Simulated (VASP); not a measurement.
# Ge4Cl in VASP: single point with PBE

Aim: the single point of Ge4Cl with PBE.

Program: VASP 6.6.1. These are calculated values, not measurements. Logs are shortened: lines on timing, memory, paths and dates and some standing lists are left out, and cuts for length are marked.

## (1) The cell of the first run

The cell holds a slab with vacuum, 10 atoms: a = 4.074 Å, b = 4.074 Å, c = 29.150 Å, α = 90.00°, β = 90.00°, γ = 120.00°.

## (2) Single point, PBE

File INCAR:

```
PREC = Accurate ; ENCUT = 410
EDIFF = 1E-6 ; ISMEAR = 0
SIGMA = 0.03 ; LREAL = F
LASPH = T ; NELM = 120
ALGO = Normal ; ISIF = 2
LWAVE = F ; LCHARG = F
LDIPOL = T ; IDIPOL = 3
DIPOL = 0.5 0.5 0.500 ; GGA = PE
NBANDS = 74 ; GGA_COMPAT = F
NELMDL = -8
```

File KPOINTS:

```
regular mesh
0
Gamma
  9 9 1
```

File POSCAR:

```
Ge4Cl
1.0
    4.0738216972      0.0000000293      0.0000000000
   -2.0369108740      3.5280330656      0.0000000000
    0.0000000000      0.0000000000     29.1503641416
Ge Cl
8 2
Direct
    0.0000000000      0.0000000000      0.3159433863
    0.6666666667      0.3333333333      0.3430681809
    0.6666666667      0.3333333333      0.4285846175
    0.3333333333      0.6666666667      0.4572904611
    0.3333333333      0.6666666667      0.5427095393
    1.0000000000      0.0000000000      0.5714153828
    0.0000000000      0.0000000000      0.6569318187
    0.6666666667      0.3333333333      0.6840566135
    0.6666666667      0.3333333333      0.7587854270
    0.0000000000      0.0000000000      0.2412145731
```

Potentials or basis: VASP PAW PBE potentials, release 64 (Ge_d, Cl).

Started as:

```
> cat potpaw_PBE.64/Ge_d/POTCAR potpaw_PBE.64/Cl/POTCAR > POTCAR
> mpirun -np 1 vasp_std > vasp.out
```

OUTCAR:

```text
PREC = Accurate
   ENCUT = 410
   EDIFF = 1E-6
   ISMEAR = 0
   LREAL = F
   LASPH = T
   NELM = 120
   ISIF = 2
   GGA = PE
   NELMDL = -8

 ion  position               nearest neighbor table
   1  0.000  0.000  0.316-  10 2.18   2 2.48   2 2.48   2 2.48
   2  0.667  0.333  0.343-   1 2.48   1 2.48   1 2.48   3 2.49
   3  0.667  0.333  0.429-   2 2.49   4 2.50   4 2.50   4 2.50
   4  0.333  0.667  0.457-   5 2.49   3 2.50   3 2.50   3 2.50
   5  0.333  0.667  0.543-   4 2.49   6 2.50   6 2.50   6 2.50
   6  0.000  0.000  0.571-   7 2.49   5 2.50   5 2.50   5 2.50
   7  0.000  0.000  0.657-   8 2.48   8 2.48   8 2.48   6 2.49
   8  0.667  0.333  0.684-   9 2.18   7 2.48   7 2.48   7 2.48
   9  0.667  0.333  0.759-   8 2.18
  10  0.000  0.000  0.241-   1 2.18

  LATTYP: Found a hexagonal cell.
 ALAT       =     4.0738216972
 C/A-ratio  =     7.1555326444

  Lattice vectors:

 A1 = (   4.0738216972,   0.0000000293,   0.0000000000)
 A2 = (  -2.0369108740,   3.5280330656,   0.0000000000)
 A3 = (   0.0000000000,   0.0000000000,  29.1503641416)

Analysis of symmetry for initial positions (statically):
=====================================================================
 Subroutine PRICEL returns:
 Original cell was already a primitive cell.

 Routine SETGRP: Setting up the symmetry group for a
 hexagonal supercell.

 Subroutine GETGRP returns: Found 12 space group operations
 (whereof  6 operations were pure point group operations)
 out of a pool of 24 trial point group operations.

The static configuration has the point symmetry C_3v.
 The point group associated with its full space group is D_3d.

Analysis of symmetry for dynamics (positions and initial velocities):
=====================================================================
 Subroutine PRICEL returns:
 Original cell was already a primitive cell.

 Routine SETGRP: Setting up the symmetry group for a
 hexagonal supercell.

 Subroutine GETGRP returns: Found 12 space group operations
 (whereof  6 operations were pure point group operations)
 out of a pool of 24 trial point group operations.

The dynamic configuration has the point symmetry C_3v.
 The point group associated with its full space group is D_3d.

 Subroutine INISYM returns: Found 12 space group operations
 (whereof  6 operations are pure point group operations),
 and found     1 'primitive' translations

----------------------------------------------------------------------------------------

                                     Primitive cell

  volume of cell :     418.9659

  direct lattice vectors                    reciprocal lattice vectors
     4.073821697  0.000000029  0.000000000     0.245469751  0.141722029  0.000000000
    -2.036910874  3.528033066  0.000000000    -0.000000002  0.283444054  0.000000000
     0.000000000  0.000000000 29.150364142     0.000000000  0.000000000  0.034304889

  length of vectors
     4.073821697  4.073821697 29.150364142     0.283444054  0.283444054  0.034304889

  position of ions in fractional coordinates (direct lattice)
     0.000000000  0.000000000  0.315943386
     0.666666667  0.333333333  0.343068181
     0.666666667  0.333333333  0.428584618
     0.333333333  0.666666667  0.457290461
     0.333333333  0.666666667  0.542709539
     0.000000000  0.000000000  0.571415383
     0.000000000  0.000000000  0.656931819
     0.666666667  0.333333333  0.684056613
     0.666666667  0.333333333  0.758785427
     0.000000000  0.000000000  0.241214573

  ion indices of the primitive-cell ions
   primitive index   ion index
                 1           1
                 2           2
                 3           3
                 4           4
                 5           5
                 6           6
                 7           7
                 8           8
                 9           9
                10          10

----------------------------------------------------------------------------------------

 KPOINTS: regular mesh

Automatic generation of k-mesh.
 Grid dimensions read from file:
 generate k-points for:    9    9    1

 Generating k-lattice:

  Cartesian coordinates                     Fractional coordinates (reciprocal lattice)
     0.027274417  0.015746892  0.000000000     0.111111111 -0.000000000  0.000000000
    -0.000000000  0.031493784  0.000000000    -0.000000000  0.111111111  0.000000000
     0.000000000  0.000000000  0.034304889     0.000000000  0.000000000  1.000000000

  Length of vectors
     0.031493784  0.031493784  0.034304889

  Shift w.r.t. Gamma in fractional coordinates (k-lattice)
     0.000000000  0.000000000  0.000000000

 Subroutine IBZKPT returns following result:
 ===========================================

 Found     12 irreducible k-points:

 Following reciprocal coordinates:
            Coordinates               Weight
  0.000000  0.000000  0.000000      1.000000
  0.111111  0.000000  0.000000      6.000000
  0.222222 -0.000000  0.000000      6.000000
  0.333333  0.000000  0.000000      6.000000
  0.444444 -0.000000  0.000000      6.000000
  0.111111  0.111111  0.000000      6.000000
  0.222222  0.111111  0.000000     12.000000
  0.333333  0.111111  0.000000     12.000000
  0.444444  0.111111  0.000000      6.000000
  0.222222  0.222222  0.000000      6.000000
  0.333333  0.222222  0.000000     12.000000
  0.333333  0.333333  0.000000      2.000000
   k-points           NKPTS =     12   k-points in BZ     NKDIM =     12   number of bands    NBANDS=     74
   number of dos      NEDOS =    301   number of ions     NIONS =     10
   total plane-waves  NPLWV = 153664
   dimension x,y,z NGX =    28 NGY =   28 NGZ =  196
   dimension x,y,z NGXF=    56 NGYF=   56 NGZF=  392
   ions per type =               8   2
   NGX,Y,Z   is equivalent  to a cutoff of  11.43, 11.43, 11.18 a.u.
   NGXF,Y,Z  is equivalent  to a cutoff of  22.85, 22.85, 22.36 a.u.
 SYSTEM =  unknown system
   PREC   = accura    normal or accurate (medium, high low for compatibility)
   ISTART =      0    job   : 0-new  1-cont  2-samecut
   ICHARG =      2    charge: 1-file 2-atom 10-const
   ISPIN  =      1    spin polarized calculation?
   LNONCOLLINEAR =      F non collinear calculations
   LSORBIT =      F    spin-orbit coupling
   LASPH  =      T    aspherical Exc in radial PAW
   ENCUT  =  410.0 eV  30.13 Ry    5.49 a.u.   6.73  6.73 48.13*2*pi/ulx,y,z
   NELM   =    120;   NELMIN=  2; NELMDL= -8     # of ELM steps
   EDIFF  = 0.1E-05   stopping-criterion for ELM
   LREAL  =      F    real-space projection
[... 7 lines left out ...]
   TEBEG  =    0.0;   TEEND  =   0.0 temperature during run
   PSTRESS=    0.0 pullay stress
   NELECT =     126.0000    total number of electrons
   NUPDOWN=      -1.0000    fix difference up-down
   EMIN   =  10.00;   EMAX   =-10.00  energy-range for DOS
   EFERMI =   0.00;   METHOD = LEGACY
   ISMEAR =     0;   SIGMA  =   0.03  broadening in eV -4-tet -1-fermi 0-gaus
   EFERMI_NEDOS =   21; number of points for ismear=-14 and -15
   IALGO  =     38    algorithm
   IMIX   =      4    mixing-type and parameters
     AMIX     =   0.40;   BMIX     =  1.00
     AMIX_MAG =   1.60;   BMIX_MAG =  1.00
  volume/ion in A,a.u.               =      41.90       282.73
  Fermi-wavevector in a.u.,A,eV,Ry     =   1.096829  2.072706 16.368260  1.203033
  Thomas-Fermi vector in A             =   2.233178
   LORBIT       =      0    0 simple, 1 ext, 2 COOP (PROOUT), +10 PAW based schemes
   GGA     = PE    functional components
   LHFCALC =     F    Hartree Fock is set to
   AEXX    =    0.0000 exact exchange contribution
   IVDW    =     0    specifies the selected vdW correction
   LEPSILON=     F    determine dielectric tensor
   LRPA    =     F    only Hartree local field effects (RPA)
 non-spin polarized calculation
 Gauss-broadening in eV      SIGMA  =   0.03
  energy-cutoff  :      410.00
  volume of cell :      418.97
 maximum number of plane-waves:      7921
 NGX is ok and might be reduce to    28
   NGX = 13   NGY = 13   NGZ = 97

 dipolmoment           0.000000      0.000000     -0.000000 electrons x Angstroem

 number of electron     126.0000017 magnetization

 dipolmoment           0.000000      0.000000      0.000001 electrons x Angstroem

 Free energy of the ion-electron system (eV)
  ---------------------------------------------------
  ext. energy  EPLUGINS =         0.00000000
  ---------------------------------------------------
  free energy    TOTEN  =       -41.97604418 eV

  energy without entropy =      -41.97551113  energy(sigma->0) =      -41.97577766

 E-fermi :  -0.3475     XC(G=0):  -5.7967

 val. band max:       -0.3515463883   @ k =   0.0000   0.0000   0.0000
 cond. band min:      -0.2018595155   @ k =   0.0000   0.0000   0.0000
 fundamental gap:      0.1496868729
 Fermi energy:        -0.3475093607

 k-point     1 :       0.0000    0.0000    0.0000
  band No.  band energies     occupation
      1     -25.2292      2.00000
      2     -25.2292      2.00000
      3     -25.2011      2.00000
      4     -25.2011      2.00000
      5     -25.2011      2.00000
      6     -25.2011      2.00000
[... 66 lines left out ...]
     73       3.0939      0.00000
     74       3.4042      0.00000

 k-point     2 :       0.1111    0.0000    0.0000
  band No.  band energies     occupation
      1     -25.2316      2.00000
      2     -25.2316      2.00000
      3     -25.2024      2.00000
      4     -25.2024      2.00000
      5     -25.2004      2.00000
      6     -25.2004      2.00000
[... 66 lines left out ...]
     73       3.3747      0.00000
     74       3.4280      0.00000

 k-point     3 :       0.2222   -0.0000    0.0000
  band No.  band energies     occupation
      1     -25.2361      2.00000
      2     -25.2361      2.00000
      3     -25.2048      2.00000
      4     -25.2048      2.00000
      5     -25.1987      2.00000
      6     -25.1987      2.00000
[... 682 lines left out ...]
     73       4.6502      0.00000
     74       4.7345      0.00000

 k-point    12 :       0.3333    0.3333    0.0000
  band No.  band energies     occupation
      1     -25.2426      2.00000
      2     -25.2426      2.00000
      3     -25.2178      2.00000
      4     -25.2178      2.00000
      5     -25.1915      2.00000
      6     -25.1915      2.00000
[... 66 lines left out ...]
     73       5.3835      0.00000
     74       5.4273      0.00000

------------------------ aborting loop because EDIFF is reached ----------------------------------------

 vacuum level on the upper side and lower side of the slab       (xc-potential included)        -0.219        -0.219

  FORCE on cell =-STRESS in cart. coord.  units (eV):
  Direction    XX          YY          ZZ          XY          YZ          ZX
  --------------------------------------------------------------------------------------
  -------------------------------------------------------------------------------------
  Total        0.6566525      0.6566525     -0.6763424     -0.0000000      0.0000000      0.0000000
  in kB        2.5111204      2.5111204     -2.5864171     -0.0000000      0.0000000      0.0000000
  external PRESSURE =       0.8119412 kB  Pullay stress =       0.0000000 kB

 VOLUME and BASIS-vectors are now :
 -----------------------------------------------------------------------------
  energy-cutoff  :      410.00
  volume of cell :      418.97
      direct lattice vectors                 reciprocal lattice vectors
     4.073821697  0.000000029  0.000000000     0.245469751  0.141722029  0.000000000
    -2.036910874  3.528033066  0.000000000    -0.000000002  0.283444054  0.000000000
     0.000000000  0.000000000 29.150364142     0.000000000  0.000000000  0.034304889

 POSITION                                       TOTAL-FORCE (eV/Angst)
 -----------------------------------------------------------------------------------
      0.00000      0.00000      9.20986        -0.000000      0.000000     -0.033510
      2.03691      1.17601     10.00056         0.000000     -0.000000     -0.003510
      2.03691      1.17601     12.49340         0.000000      0.000000      0.000610
     -0.00000      2.35202     13.33018         0.000000     -0.000000     -0.000780
     -0.00000      2.35202     15.82018        -0.000000      0.000000      0.000780
      0.00000      0.00000     16.65697         0.000000     -0.000000     -0.000610
      0.00000      0.00000     19.14980        -0.000000      0.000000      0.003510
      2.03691      1.17601     19.94050         0.000000     -0.000000      0.033510
      2.03691      1.17601     22.11887        -0.000000      0.000000     -0.040642
      0.00000      0.00000      7.03149        -0.000000     -0.000000      0.040642
 -----------------------------------------------------------------------------------
    total drift:                               -0.000003      0.000003      0.000380

  FREE ENERGIE OF THE ION-ELECTRON SYSTEM (eV)
  ---------------------------------------------------
  free  energy   TOTEN  =       -41.9760441845 eV

  energy  without entropy=      -41.9755111281  energy(sigma->0) =      -41.97577766

 vacuum level on the upper side and lower side of the slab         5.391         5.391
```

It took 8 min on 1 thread of Intel Xeon Platinum 8259CL at 2.50GHz (Skylake/Cascade Lake), shared host; peak memory 0.48 GiB.

Results:

* Free energy: -41.9760 eV
* Largest force: 0.041 eV/Å
* Band gap on the k mesh: zero (filled and empty bands touch)

Forces in eV/Å, atoms in the order of the input:
```
Ge   0.000  0.000 -0.034
Ge   0.000  0.000 -0.004
Ge   0.000  0.000  0.001
Ge   0.000  0.000 -0.001
Ge   0.000  0.000  0.001
Ge   0.000  0.000 -0.001
Ge   0.000  0.000  0.004
Ge   0.000  0.000  0.034
Cl   0.000  0.000 -0.041
Cl   0.000  0.000  0.041
```

Levels at points of the mesh, in eV from the Fermi level:
```
           k point  band 59  band 60  band 61  band 62  band 63  band 64  band 65  band 66  band 67  band 68
(0.00, 0.00, 0.00)    -0.77    -0.31    -0.31    -0.02     0.00     0.00     0.15     0.38     0.68     2.22
```

The gap in the log of VASP goes by the Fermi energy; the results here count the filled bands.